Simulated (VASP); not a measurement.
# SiC (Cm) in VASP: vibrations by perturbation theory with PBE

Aim: the vibrations by perturbation theory of SiC with PBE.

Everything below comes from runs of VASP 6.6.1. Logs are shortened: lines on timing, memory, paths and dates and some standing lists are left out, and cuts for length are marked.

## (1) The cell of the first run

Symmetry: Cm, No. 8, monoclinic system. Conventional cell: a = 5.339 Å, b = 3.083 Å, c = 3.083 Å, α = 90.00°, β = 125.26°, γ = 90.00°. Within 2.5 Å of Si (site symmetry m) lie 4 C at 1.86 to 1.90 Å. C (site symmetry m) has 4 Si at 1.86 to 1.90 Å within 2.5 Å.

## (2) Vibrations by perturbation theory, PBE

INCAR reads:

```
  ALGO = Normal
  EDIFF = 1E-8
  ENCUT = 600
  GGA = PE
  GGA_COMPAT = False
  IBRION = 8
  ISIF = 2
  ISMEAR = 0
  LASPH = True
  LCHARG = False
  LEPSILON = True
  LREAL = False
  LWAVE = False
  NBANDS = 11
  NELM = 120
  NSW = 1
  PREC = Accurate
  SIGMA = 0.01
```

KPOINTS reads:

```
k-points
0
Gamma
  4 4 4
```

POSCAR reads:

```
SiC
1.0
   -2.1798000000      0.0000000000      2.1798000000
    0.0000000000      2.1798000000      2.1798000000
   -2.1798000000      2.1798000000      0.0000000000
Si C
1 1
Direct
    0.0000000000      0.0000000000      0.0000000000
    0.2600000000      0.2450000000      0.2500000000
```

Potentials or basis: VASP PAW PBE potentials, release 64 (Si, C).

The run is started by

```bash
> cat potpaw_PBE.64/Si/POTCAR potpaw_PBE.64/C/POTCAR > POTCAR
> mpirun -np 1 vasp_std > vasp.out
```

OUTCAR:

```text
EDIFF = 1E-8
   ENCUT = 600
   GGA = PE
   IBRION = 8
   ISIF = 2
   ISMEAR = 0
   LASPH = True
   LEPSILON = True
   LREAL = False
   NELM = 120
   NSW = 1
   PREC = Accurate

 ion  position               nearest neighbor table
   1  0.000  0.000  0.000-   2 1.86   2 1.89   2 1.90   2 1.90
   2  0.260  0.245  0.250-   1 1.86   1 1.89   1 1.90   1 1.90

  LATTYP: Found a face centered cubic cell.
 ALAT       =     4.3596000000

  Lattice vectors:

 A1 = (  -2.1798000000,   0.0000000000,   2.1798000000)
 A2 = (   0.0000000000,   2.1798000000,   2.1798000000)
 A3 = (  -2.1798000000,   2.1798000000,   0.0000000000)

Analysis of symmetry for initial positions (statically):
=====================================================================
 Subroutine PRICEL returns:
 Original cell was already a primitive cell.

 Routine SETGRP: Setting up the symmetry group for a
 face centered cubic supercell.

 Subroutine GETGRP returns: Found  2 space group operations
 (whereof  2 operations were pure point group operations)
 out of a pool of 48 trial point group operations.

The static configuration has the point symmetry C_1h.

Analysis of symmetry for dynamics (positions and initial velocities):
=====================================================================
 Subroutine PRICEL returns:
 Original cell was already a primitive cell.

 Routine SETGRP: Setting up the symmetry group for a
 face centered cubic supercell.

 Subroutine GETGRP returns: Found  2 space group operations
 (whereof  2 operations were pure point group operations)
 out of a pool of 48 trial point group operations.

The dynamic configuration has the point symmetry C_1h.

 Subroutine INISYM returns: Found  2 space group operations
 (whereof  2 operations are pure point group operations),
 and found     1 'primitive' translations

----------------------------------------------------------------------------------------

                                     Primitive cell

  volume of cell :      20.7148

  direct lattice vectors                    reciprocal lattice vectors
    -2.179800000  0.000000000  2.179800000    -0.229378842 -0.229378842  0.229378842
     0.000000000  2.179800000  2.179800000     0.229378842  0.229378842  0.229378842
    -2.179800000  2.179800000  0.000000000    -0.229378842  0.229378842 -0.229378842

  length of vectors
     3.082702723  3.082702723  3.082702723     0.397295809  0.397295809  0.397295809

  position of ions in fractional coordinates (direct lattice)
     0.000000000  0.000000000  0.000000000
     0.260000000  0.245000000  0.250000000

  ion indices of the primitive-cell ions
   primitive index   ion index
                 1           1
                 2           2

----------------------------------------------------------------------------------------

 KPOINTS: k-points

Automatic generation of k-mesh.
 Grid dimensions read from file:
 generate k-points for:    4    4    4

 Generating k-lattice:

[... 492 lines left out ...]
--------------------------------------- Ionic step        2  -------------------------------------------

------------------------ aborting loop because EDIFF is reached ----------------------------------------

--------------------------------------- Ionic step        3  -------------------------------------------

------------------------ aborting loop because EDIFF is reached ----------------------------------------

 PIEZOELECTRIC TENSOR FIELD DIRECTION 3  (e Angst)
 -----------------------------------------------------------------------------
     0.01951  1.35979  0.01113           ( -0.00004  0.05755 -0.00013)
     1.35979  0.01814  0.00721           (  0.05755 -0.00004 -0.00007)
     0.01113  0.00721 -0.01070           ( -0.00013 -0.00007 -0.00140)

 PIEZOELECTRIC TENSOR FIELD DIRECTION 3  (C/m^2)
 -----------------------------------------------------------------------------
     0.01509  1.05173  0.00861
     1.05173  0.01403  0.00558
     0.00861  0.00558 -0.00827

--------------------------------------- Ionic step        4  -------------------------------------------

------------------------ aborting loop because EDIFF is reached ----------------------------------------

--------------------------------------- Ionic step        5  -------------------------------------------

------------------------ aborting loop because EDIFF is reached ----------------------------------------

[... ionic steps 6 to 6 ...]

--------------------------------------- Ionic step        7  -------------------------------------------

------------------------ aborting loop because EDIFF is reached ----------------------------------------

--------------------------------------- Ionic step        8  -------------------------------------------

 Free energy of the ion-electron system (eV)
  ---------------------------------------------------
  ---------------------------------------------------
  free energy    TOTEN  =        -0.12612292 eV

  energy without entropy =       -0.12612292

------------------------ aborting loop because EDIFF is reached ----------------------------------------

 INTERNAL STRAIN TENSOR  FOR ION    2  DIRECTION 2   (eV/Angst):
 -----------------------------------------------------------------------------
    -0.52146 -0.82091  7.72010
    -0.86763 -0.03523  0.48857
     7.63029  0.37936 -0.52907

 MACROSCOPIC STATIC DIELECTRIC TENSOR (including local field effects in DFT)
 ------------------------------------------------------
           9.429615    -0.029309     0.029309
          -0.029335     9.425073     0.065876
           0.029335     0.065876     9.425073
 ------------------------------------------------------

 PIEZOELECTRIC TENSOR (including local field effects)  for field in x, y, z        (e  Angst)
          XX          YY          ZZ          XY          YZ          ZX
  --------------------------------------------------------------------------------
  x     0.01308    -0.03332    -0.03332     0.00464     1.35144    -0.00464
  y    -0.01933     0.00947    -0.01710     0.01121    -0.00561     1.36004
  z     0.01933     0.01710    -0.00947     1.36004     0.00561     0.01121

 PIEZOELECTRIC TENSOR (including local field effects)  for field in x, y, z        (C/m^2)
          XX          YY          ZZ          XY          YZ          ZX
  --------------------------------------------------------------------------------
  x     0.01012    -0.02577    -0.02577     0.00359     1.04527    -0.00359
  y    -0.01495     0.00732    -0.01323     0.00867    -0.00434     1.05192
  z     0.01495     0.01323    -0.00732     1.05192     0.00434     0.00867

 BORN EFFECTIVE CHARGES (including local field effects) (in |e|, cummulative output)
 ---------------------------------------------------------------------------------
 ion    1
    1     2.92397    -0.00148     0.00148
    2    -0.00178     2.92285     0.00550
    3     0.00178     0.00550     2.92285
 ion    2
    1    -2.92397     0.00148    -0.00148
    2     0.00178    -2.92285    -0.00550
    3    -0.00178    -0.00550    -2.92285

 INTERNAL STRAIN TENSOR FOR ION    2 for displacements in x,y,z  (eV/Angst):
          X           Y           Z          XY          YZ          ZX
  --------------------------------------------------------------------------------
  x    -0.00086    -1.01076    -1.01076    -0.48555     7.67248     0.38435
  y    -0.52146    -0.03523    -0.52907    -0.86763     0.37936     7.72010
  z     0.52146     0.52907     0.03523     7.63029    -0.48857    -0.82091

 SECOND DERIVATIVES (NOT SYMMETRIZED)
 ------------------------------------
               1X          1Y          1Z          2X          2Y          2Z
  1X   -19.258802   -0.768252    0.768252   19.258802    0.768252   -0.768252
  1Y    -0.769498  -19.304191    1.498402    0.769498   19.304191   -1.498402
  1Z     0.769498    1.498402  -19.304191   -0.769498   -1.498402   19.304191
  2X    19.262222    0.766524   -0.766524  -19.262222   -0.766524    0.766524
  2Y     0.767505   19.306720   -1.496623   -0.767505  -19.306720    1.496623
  2Z    -0.767505   -1.496623   19.306720    0.767505    1.496623  -19.306720

 Eigenvectors and eigenvalues of the dynamical matrix
 ----------------------------------------------------

   1 f  =   24.912171 THz   156.527788 2PiTHz  830.980585 cm-1   103.028415 meV
             X         Y         Z           dx          dy          dz
      0.000000  0.000000  0.000000     0.251102    0.343884   -0.343884
     -1.111698  1.079001  1.100799    -0.383959   -0.525838    0.525838
[... 21 lines left out ...]
   6 f/i=    0.001440 THz     0.009046 2PiTHz    0.048026 cm-1     0.005954 meV
             X         Y         Z           dx          dy          dz
      0.000000  0.000000  0.000000    -0.692700    0.332165   -0.332165
     -1.111698  1.079001  1.100799    -0.452934    0.217198   -0.217198

--------------------------------------------------------------------------------------------------------

 MACROSCOPIC STATIC DIELECTRIC TENSOR IONIC CONTRIBUTION
 ------------------------------------------------------
           3.889336    -0.147416     0.147416
          -0.147416     3.895610     0.310843
           0.147416     0.310843     3.895610
 ------------------------------------------------------

 ELASTIC MODULI CONTR FROM IONIC RELAXATION (kBar)
 Direction    XX          YY          ZZ          XY          YZ          ZX
 --------------------------------------------------------------------------------
 XX          -2.0265     -1.0238     -1.0238    -15.8935      1.1940     15.7433
 YY          -1.0238     -4.9837     -3.9351    -15.9300     29.5324      2.2949
 ZZ          -1.0238     -3.9351     -4.9837     -1.8132     29.7426     16.2323
 XY         -15.8935    -15.9300     -1.8132   -219.8592     14.1541     29.9296
 YZ           1.1940     29.5324     29.7426     14.1541   -214.5614    -20.3242
 ZX          15.7433      2.2949     16.2323     29.9296    -20.3242   -215.3695
 --------------------------------------------------------------------------------

 PIEZOELECTRIC TENSOR IONIC CONTR  for field in x, y, z        (C/m^2)
          XX          YY          ZZ          XY          YZ          ZX
  --------------------------------------------------------------------------------
  x    -0.00208     0.11543     0.11543     0.00860    -0.85664    -0.02258
  y     0.05668    -0.00506     0.05743     0.02336    -0.02161    -0.85486
  z    -0.05668    -0.05743     0.00506    -0.86470     0.00908     0.02421
```

Wall time 4.2 min (1 thread of Intel Xeon 8259CL, shared host); peak memory 0.19 GiB.

Results:

| Item | Value |
| --- | --- |
| Electronic dielectric tensor (diagonal) | 9.43 |
| Born charges (mean of the diagonal) | Si +2.92; C -2.92 e |
| Highest phonon frequency at Γ, LO-TO splitting left out | 831 cm⁻¹ |

Phonon frequencies in cm⁻¹ (negative: imaginary):
```csv
q point,frequencies
"(0.000, 0.000, 0.000)",0 0 0 759 777 831
```

Electronic dielectric tensor:
```
 9.43 -0.03  0.03
-0.03  9.43  0.07
 0.03  0.07  9.43
```

Born effective charge tensors (e):
atom 1, Si
```
2.92 0.00 0.00
0.00 2.92 0.01
0.00 0.01 2.92
```
atom 2, C
```
-2.92  0.00  0.00
 0.00 -2.92 -0.01
 0.00 -0.01 -2.92
```

Caveat: the k points lie up to 0.62 Å⁻¹ apart; the cell stands under pressure or tension, which shifts response properties.
